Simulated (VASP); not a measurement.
Here is a VASP 6.6.1 calculation.

File INCAR:

```
  PREC = Accurate
  ENCUT = 520
  EDIFF = 1E-7
  ISMEAR = -1
  SIGMA = 0.0111
  LREAL = F
  LASPH = T
  NELM = 60
  ALGO = Normal
  ISIF = 2
  LWAVE = F
  LCHARG = F
  GGA = PE
  NBANDS = 44
```

KPOINTS

```
regular mesh
0
Gamma
  4 4 4
```

POSCAR

```
LaMnAl3
1.0
    3.0179170000      1.7423930000      4.8608930000
   -3.0179170000      1.7423930000      4.8608930000
    0.0000000000     -3.4847860000      4.8608930000
La Al Mn
2 6 2
Direct
    0.2500000000      0.2500000000      0.2500000000
    0.7500000000      0.7500000000      0.7500000000
    0.7052000000      0.7948000000      0.2500000000
    0.2500000000      0.7052000000      0.7948000000
    0.7948000000      0.2500000000      0.7052000000
    0.2948000000      0.2052000000      0.7500000000
    0.7500000000      0.2948000000      0.2052000000
    0.2052000000      0.7500000000      0.2948000000
    0.0000000000      0.0000000000      0.0000000000
    0.5000000000      0.5000000000      0.5000000000
```

Potentials or basis: VASP PAW PBE potentials, release 64 (La, Al, Mn_pv).

Run with:

```bash
$ cat potpaw_PBE.64/La/POTCAR potpaw_PBE.64/Al/POTCAR potpaw_PBE.64/Mn_pv/POTCAR > POTCAR
$ mpirun -np 1 vasp_std > vasp.out
```

Task: Estimate the largest force.

Result: 1.599 eV/Å.

Task: Predict the band gap on the k mesh.

Result: Zero (bands 33 and 34 overlap by 0.83 eV).

Forces on the atoms (eV/Å):
```
La   0.000  0.000  0.000
La   0.000  0.000  0.000
Al   1.599  0.000  0.000
Al  -0.800  1.385  0.000
Al  -0.800 -1.385  0.000
Al  -1.599  0.000  0.000
Al   0.800 -1.385  0.000
Al   0.800  1.385  0.000
Mn   0.000  0.000  0.000
Mn   0.000  0.000  0.000
```

Caveat: spin-orbit coupling is left out, which moves the levels of the heavy elements; the run has no spin polarisation; forces of over 1 eV/Å act on the atoms, so gaps and moduli don't describe the material at rest. Spin polarisation is off, so any magnetic state and its effect on volume and gap are missing.

The PBE single point behind this (10 atoms in its input) took 4.5 min of wall time on one MPI rank of Intel Xeon 8259CL. The host was shared, so the time is rough.
